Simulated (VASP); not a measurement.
# WS2 (R3m) in VASP: a series of runs

Runs on WS2. Level: PBEsol+D3(BJ). Tasks: single point.

Everything below comes from runs of VASP 6.6.1. Logs are shortened: lines on timing, memory, paths and dates and some standing lists are left out, and cuts for length are marked.

## 1. The cell of the first run

It takes space group R3m (No. 160, trigonal). The conventional cell has a = 3.214 Å, b = 3.214 Å, c = 18.790 Å, α = 90.00°, β = 90.00°, γ = 120.00°. W (site symmetry 3m) has 6 S at 2.50 to 2.51 Å and 6 W at 3.21 Å within 3.3 Å. Within 3.5 Å of S (site symmetry 3m) lie 3 W at 2.50 Å and 10 S at 3.21 to 3.44 Å. Within 3.5 Å of S (site symmetry 3m) lie 3 W at 2.51 Å and 10 S at 3.21 to 3.44 Å.

## 2. Single point, PBEsol+D3(BJ)

File INCAR:

```
ALGO = Normal
EDIFF = 1E-7
ENCUT = 520
GGA = PS
ISIF = 2
ISMEAR = 0
IVDW = 12
LASPH = T
LCHARG = T
LELF = T
LREAL = F
LVHAR = T
LWAVE = F
NBANDS = 20
NELM = 100
PREC = Accurate
SIGMA = 0.05
```

File KPOINTS:

```
k-points
0
Gamma
  12 12 12
```

File POSCAR:

```
WS2
1.0
    1.6071000000      0.9278596176      6.2633000000
   -1.6071000000      0.9278596176      6.2633000000
    0.0000000000     -1.8557192352      6.2633000000
W S
1 2
Direct
    0.9993605138      0.9993605138      0.9993605138
    0.7554704513      0.7554704513      0.7554704513
    0.5764690349      0.5764690349      0.5764690349
```

Potentials or basis: VASP PAW PBE potentials, release 64 (W_sv, S).

Run with:

```console
$ cat potpaw_PBE.64/W_sv/POTCAR potpaw_PBE.64/S/POTCAR > POTCAR
$ mpirun -np 1 vasp_std > vasp.out
```

OUTCAR:

```text
EDIFF = 1E-7
   ENCUT = 520
   GGA = PS
   ISIF = 2
   ISMEAR = 0
   IVDW = 12
   LASPH = T
   LREAL = F
   NELM = 100
   PREC = Accurate
 IVDW          = 12

 ion  position               nearest neighbor table
   1  0.999  0.999  0.999-   2 2.50   2 2.50   2 2.50   3 2.51   3 2.51   3 2.51
   2  0.755  0.755  0.755-   1 2.50   1 2.50   1 2.50
   3  0.576  0.576  0.576-   1 2.51   1 2.51   1 2.51

  LATTYP: Found a trigonal (rhomboedric) cell.
 ALAT       =     6.5324283976
 COS(alpha) =     0.8789495295

  Lattice vectors:

 A1 = (   1.6071000000,   0.9278596176,   6.2633000000)
 A2 = (  -1.6071000000,   0.9278596176,   6.2633000000)
 A3 = (   0.0000000000,  -1.8557192352,   6.2633000000)

Analysis of symmetry for initial positions (statically):
=====================================================================
 Subroutine PRICEL returns:
 Original cell was already a primitive cell.

 Routine SETGRP: Setting up the symmetry group for a
 trigonal (rhombohedral) supercell.

 Subroutine GETGRP returns: Found  6 space group operations
 (whereof  6 operations were pure point group operations)
 out of a pool of 12 trial point group operations.

The static configuration has the point symmetry C_3v.

Analysis of symmetry for dynamics (positions and initial velocities):
=====================================================================
 Subroutine PRICEL returns:
 Original cell was already a primitive cell.

 Routine SETGRP: Setting up the symmetry group for a
 trigonal (rhombohedral) supercell.

 Subroutine GETGRP returns: Found  6 space group operations
 (whereof  6 operations were pure point group operations)
 out of a pool of 12 trial point group operations.

The dynamic configuration has the point symmetry C_3v.

 Subroutine INISYM returns: Found  6 space group operations
 (whereof  6 operations are pure point group operations),
 and found     1 'primitive' translations

----------------------------------------------------------------------------------------

                                     Primitive cell

  volume of cell :      56.0376

  direct lattice vectors                    reciprocal lattice vectors
     1.607100000  0.927859618  6.263300000     0.311119408  0.179624874  0.053220081
    -1.607100000  0.927859618  6.263300000    -0.311119408  0.179624874  0.053220081
     0.000000000 -1.855719235  6.263300000     0.000000000 -0.359249747  0.053220081

  length of vectors
     6.532428398  6.532428398  6.532428398     0.363170426  0.363170426  0.363170426

  position of ions in fractional coordinates (direct lattice)
     0.999360514  0.999360514  0.999360514
     0.755470451  0.755470451  0.755470451
     0.576469035  0.576469035  0.576469035

  ion indices of the primitive-cell ions
   primitive index   ion index
                 1           1
                 2           2
                 3           3

----------------------------------------------------------------------------------------

 KPOINTS: k-points

Automatic generation of k-mesh.
 Grid dimensions read from file:
 generate k-points for:   12   12   12

 Generating k-lattice:

  Cartesian coordinates                     Fractional coordinates (reciprocal lattice)
     0.025926617  0.014968739  0.004435007     0.083333333 -0.000000000 -0.000000000
    -0.025926617  0.014968739  0.004435007    -0.000000000  0.083333333 -0.000000000
     0.000000000 -0.029937479  0.004435007    -0.000000000 -0.000000000  0.083333333

  Length of vectors
     0.030264202  0.030264202  0.030264202

  Shift w.r.t. Gamma in fractional coordinates (k-lattice)
     0.000000000  0.000000000  0.000000000

 Subroutine IBZKPT returns following result:
 ===========================================

 Found    189 irreducible k-points:

 Following reciprocal coordinates:
            Coordinates               Weight
  0.000000  0.000000  0.000000      1.000000
  0.083333 -0.000000  0.000000      6.000000
  0.166667  0.000000  0.000000      6.000000
  0.250000  0.000000  0.000000      6.000000
  0.333333  0.000000  0.000000      6.000000
  0.416667  0.000000  0.000000      6.000000
[... 16 lines left out ...]
  0.500000  0.166667  0.000000     12.000000
 -0.416667  0.166667 -0.000000     12.000000
 [... further k-points ...]
   k-points           NKPTS =    189   k-points in BZ     NKDIM =    189   number of bands    NBANDS=     20
   number of dos      NEDOS =    301   number of ions     NIONS =      3
   total plane-waves  NPLWV = 125000
   dimension x,y,z NGX =    50 NGY =   50 NGZ =   50
   dimension x,y,z NGXF=   100 NGYF=  100 NGZF=  100
   ions per type =               1   2
   NGX,Y,Z   is equivalent  to a cutoff of  12.72, 12.72, 12.72 a.u.
   NGXF,Y,Z  is equivalent  to a cutoff of  25.45, 25.45, 25.45 a.u.
 SYSTEM =  unknown system
   PREC   = accura    normal or accurate (medium, high low for compatibility)
   ISTART =      0    job   : 0-new  1-cont  2-samecut
   ICHARG =      2    charge: 1-file 2-atom 10-const
   ISPIN  =      1    spin polarized calculation?
   LNONCOLLINEAR =      F non collinear calculations
   LSORBIT =      F    spin-orbit coupling
   LASPH  =      T    aspherical Exc in radial PAW
   ENCUT  =  520.0 eV  38.22 Ry    6.18 a.u.  12.15 12.15 12.15*2*pi/ulx,y,z
   NELM   =    100;   NELMIN=  2; NELMDL= -5     # of ELM steps
   EDIFF  = 0.1E-06   stopping-criterion for ELM
   LREAL  =      F    real-space projection
   EDIFFG = 0.1E-05   stopping-criterion for IOM
   NSW    =      0    number of steps for IOM
   IBRION =     -1    ionic relax: 0-MD 1-quasi-New 2-CG
   NFREE  =      0    steps in history (QN), initial steepest desc. (CG)
   ISIF   =      2    stress and relaxation
   ISYM   =      2    0-nonsym 1-usesym 2-fastsym
   POTIM  = 0.5000    time-step for ionic-motion
   TEBEG  =    0.0;   TEEND  =   0.0 temperature during run
   PSTRESS=    0.0 pullay stress
   NELECT =      26.0000    total number of electrons
   NUPDOWN=      -1.0000    fix difference up-down
   EMIN   =  10.00;   EMAX   =-10.00  energy-range for DOS
   EFERMI =   0.00;   METHOD = LEGACY
   ISMEAR =     0;   SIGMA  =   0.05  broadening in eV -4-tet -1-fermi 0-gaus
   EFERMI_NEDOS =   21; number of points for ismear=-14 and -15
   IALGO  =     38    algorithm
   IMIX   =      4    mixing-type and parameters
     AMIX     =   0.40;   BMIX     =  1.00
     AMIX_MAG =   1.60;   BMIX_MAG =  1.00
  volume/ion in A,a.u.               =      18.68       126.05
  Fermi-wavevector in a.u.,A,eV,Ry     =   1.267378  2.394997 21.854307  1.606246
  Thomas-Fermi vector in A             =   2.400529
   LORBIT       =      0    0 simple, 1 ext, 2 COOP (PROOUT), +10 PAW based schemes
   GGA     = PS    functional components
   LHFCALC =     F    Hartree Fock is set to
   AEXX    =    0.0000 exact exchange contribution
   IVDW    =    12    specifies the selected vdW correction
   LEPSILON=     F    determine dielectric tensor
   LRPA    =     F    only Hartree local field effects (RPA)
 non-spin polarized calculation
 Gauss-broadening in eV      SIGMA  =   0.05
  energy-cutoff  :      520.00
  volume of cell :       56.04
 maximum number of plane-waves:      1530
 NGX is ok and might be reduce to    50

 number of electron      26.0000000 magnetization

 Free energy of the ion-electron system (eV)
  ---------------------------------------------------
  ext. energy  EPLUGINS =         0.00000000
  ---------------------------------------------------
  free energy    TOTEN  =       -24.89206100 eV

  energy without entropy =      -24.89206100  energy(sigma->0) =      -24.89206100

 E-fermi :   6.8924     XC(G=0): -10.9735

 val. band max:        6.5105345074   @ k =   0.5000   0.5000   0.5000
 cond. band min:       7.4478672482   @ k =  -0.1667   0.1667   0.0000
 fundamental gap:      0.9373327408
 Fermi energy:         6.8923728445

 k-point     1 :       0.0000    0.0000    0.0000
  band No.  band energies     occupation
      1     -67.9935      2.00000
      2     -32.1690      2.00000
      3     -32.0125      2.00000
      4     -32.0125      2.00000
      5      -8.2412      2.00000
      6      -6.5872      2.00000
[... 12 lines left out ...]
     19      14.2138      0.00000
     20      15.4583      0.00000

 k-point     2 :       0.0833   -0.0000    0.0000
  band No.  band energies     occupation
      1     -67.9926      2.00000
      2     -32.1658      2.00000
      3     -32.0317      2.00000
      4     -32.0171      2.00000
      5      -8.1335      2.00000
      6      -6.5468      2.00000
[... 12 lines left out ...]
     19      14.6836      0.00000
     20      15.4537      0.00000

 k-point     3 :       0.1667    0.0000    0.0000
  band No.  band energies     occupation
      1     -67.9901      2.00000
      2     -32.1569      2.00000
      3     -32.0836      2.00000
      4     -32.0294      2.00000
      5      -7.8246      2.00000
      6      -6.4309      2.00000
[... 12 lines left out ...]
     19      15.1533      0.00000
     20      15.6515      0.00000

 k-point     4 :       0.2500    0.0000    0.0000
  band No.  band energies     occupation
      1     -67.9866      2.00000
      2     -32.1538      2.00000
      3     -32.1448      2.00000
      4     -32.0463      2.00000
      5      -7.3586      2.00000
      6      -6.2583      2.00000
[... 12 lines left out ...]
     19      14.6728      0.00000
     20      15.3125      0.00000

 k-point     5 :       0.3333    0.0000    0.0000
  band No.  band energies     occupation
      1     -67.9832      2.00000
      2     -32.2232      2.00000
      3     -32.1326      2.00000
      4     -32.0630      2.00000
      5      -6.8192      2.00000
      6      -6.0665      2.00000
[... 12 lines left out ...]
     19      13.9289      0.00000
     20      14.1581      0.00000

 k-point     6 :       0.4167    0.0000    0.0000
  band No.  band energies     occupation
      1     -67.9807      2.00000
      2     -32.2734      2.00000
      3     -32.1237      2.00000
      4     -32.0752      2.00000
      5      -6.3482      2.00000
      6      -5.9151      2.00000
[... 12 lines left out ...]
     19      13.1078      0.00000
     20      13.5669      0.00000

 k-point     7 :       0.5000    0.0000    0.0000
  band No.  band energies     occupation
      1     -67.9797      2.00000
      2     -32.2917      2.00000
      3     -32.1204      2.00000
      4     -32.0797      2.00000
      5      -6.1472      2.00000
      6      -5.8619      2.00000
[... 12 lines left out ...]
     19      12.8548      0.00000
     20      13.3849      0.00000
[... 277 lines left out ...]
 k-point    20 :       0.2500    0.1667    0.0000
  band No.  band energies     occupation
      1     -67.9879      2.00000
      2     -32.1492      2.00000
      3     -32.1248      2.00000
      4     -32.0436      2.00000
      5      -7.5072      2.00000
      6      -6.3709      2.00000
[... 12 lines left out ...]
     19      14.9761      0.00000
     20      15.5153      0.00000

 k-point    21 :       0.3333    0.1667    0.0000
  band No.  band energies     occupation
      1     -67.9849      2.00000
      2     -32.1754      2.00000
      3     -32.1387      2.00000
      4     -32.0681      2.00000
      5      -7.0698      2.00000
      6      -6.2124      2.00000
[... 12 lines left out ...]
     19      14.9629      0.00000
     20      15.5579      0.00000

 k-point    22 :       0.4167    0.1667    0.0000
  band No.  band energies     occupation
      1     -67.9819      2.00000
      2     -32.2230      2.00000
      3     -32.1282      2.00000
      4     -32.0951      2.00000
      5      -6.5770      2.00000
      6      -6.0249      2.00000
[... 12 lines left out ...]
     19      14.5637      0.00000
     20      15.1028      0.00000

 k-point    23 :       0.5000    0.1667    0.0000
  band No.  band energies     occupation
      1     -67.9798      2.00000
      2     -32.2567      2.00000
      3     -32.1205      2.00000
      4     -32.1158      2.00000
      5      -6.1641      2.00000
      6      -5.8667      2.00000
[... 12 lines left out ...]
     19      14.2655      0.00000
     20      14.8584      0.00000

 k-point    24 :      -0.4167    0.1667   -0.0000
  band No.  band energies     occupation
      1     -67.9790      2.00000
      2     -32.2688      2.00000
      3     -32.1235      2.00000
      4     -32.1176      2.00000
      5      -5.9994      2.00000
      6      -5.8026      2.00000
[... 12 lines left out ...]
     19      14.2621      0.00000
     20      14.8090      0.00000

 [... further k-points ...]

------------------------ aborting loop because EDIFF is reached ----------------------------------------

 Edisp (eV)   -1.09655

 E8    (eV) :    -0.7108

  FORCE on cell =-STRESS in cart. coord.  units (eV):
  Direction    XX          YY          ZZ          XY          YZ          ZX
  --------------------------------------------------------------------------------------
  -------------------------------------------------------------------------------------
  Total      -5.47445    -5.47445    -8.67254    -0.00000     0.00000    -0.00000
  in kB    -156.52052  -156.52052  -247.95743    -0.00000     0.00000    -0.00000
  external pressure =     -187.00 kB  Pullay stress =        0.00 kB

 VOLUME and BASIS-vectors are now :
 -----------------------------------------------------------------------------
  energy-cutoff  :      520.00
  volume of cell :       56.04
      direct lattice vectors                 reciprocal lattice vectors
     1.607100000  0.927859618  6.263300000     0.311119408  0.179624874  0.053220081
    -1.607100000  0.927859618  6.263300000    -0.311119408  0.179624874  0.053220081
     0.000000000 -1.855719235  6.263300000     0.000000000 -0.359249747  0.053220081

 POSITION                                       TOTAL-FORCE (eV/Angst)
 -----------------------------------------------------------------------------------
      0.00000      0.00000     18.77788         0.000000      0.000000     -0.002074
      0.00000      0.00000     14.19521         0.000000     -0.000000     -2.309060
      0.00000      0.00000     10.83180         0.000000      0.000000      2.311134
 -----------------------------------------------------------------------------------
    total drift:                                0.000000      0.000000     -0.000143

  FREE ENERGIE OF THE ION-ELECTRON SYSTEM (eV)
  ---------------------------------------------------
  free  energy   TOTEN  =       -25.9886072354 eV

  energy  without entropy=      -25.9886072354  energy(sigma->0) =      -25.98860724
```

Wall time 14 min (1 thread of Intel Xeon Platinum 8259CL at 2.50GHz (Skylake/Cascade Lake), shared host); peak memory 0.46 GiB.

Results:

```
Free energy                : -25.9886 eV
Pressure                   : -18.7 GPa
Largest force              : 2.311 eV/Å
Band gap on the k mesh     : 0.94 eV (least direct gap 1.94 eV)
Dispersion energy per atom : -0.366 eV
```

Forces in eV/Å, atoms in the order of the input:
```
W    0.000  0.000 -0.002
S    0.000  0.000 -2.309
S    0.000  0.000  2.311
```

Stress tensor (GPa, compression positive):
```
-15.65   0.00   0.00
  0.00 -15.65   0.00
  0.00   0.00 -24.80
```

Levels at points of the mesh, in eV from the valence-band top:
| k point | band 10 | band 11 | band 12 | band 13 | band 14 | band 15 | band 16 | band 17 |
| --- | --- | --- | --- | --- | --- | --- | --- | --- |
| (0.00, 0.00, 0.00) | -1.56 | -1.56 | -1.22 | -1.16 | 2.28 | 2.28 | 2.38 | 2.38 |
| (0.50, 0.00, 0.00) | -3.32 | -2.36 | -1.39 | -1.21 | 2.47 | 2.48 | 3.46 | 3.61 |
| (0.50, 0.50, 0.00) | -3.19 | -2.98 | -1.50 | -1.22 | 2.43 | 2.66 | 3.17 | 4.01 |
| (0.50, 0.50, 0.50) | -2.61 | -1.51 | -1.51 | 0.00 | 2.17 | 2.17 | 2.44 | 2.44 |

Caveat: the stress differs along the axes, from -25 to -16 GPa; the PAW data sets were made with another functional, which shifts forces and pressure a little; spin-orbit coupling is left out, which moves the levels of the heavy elements.

[end of part 1 of 3]
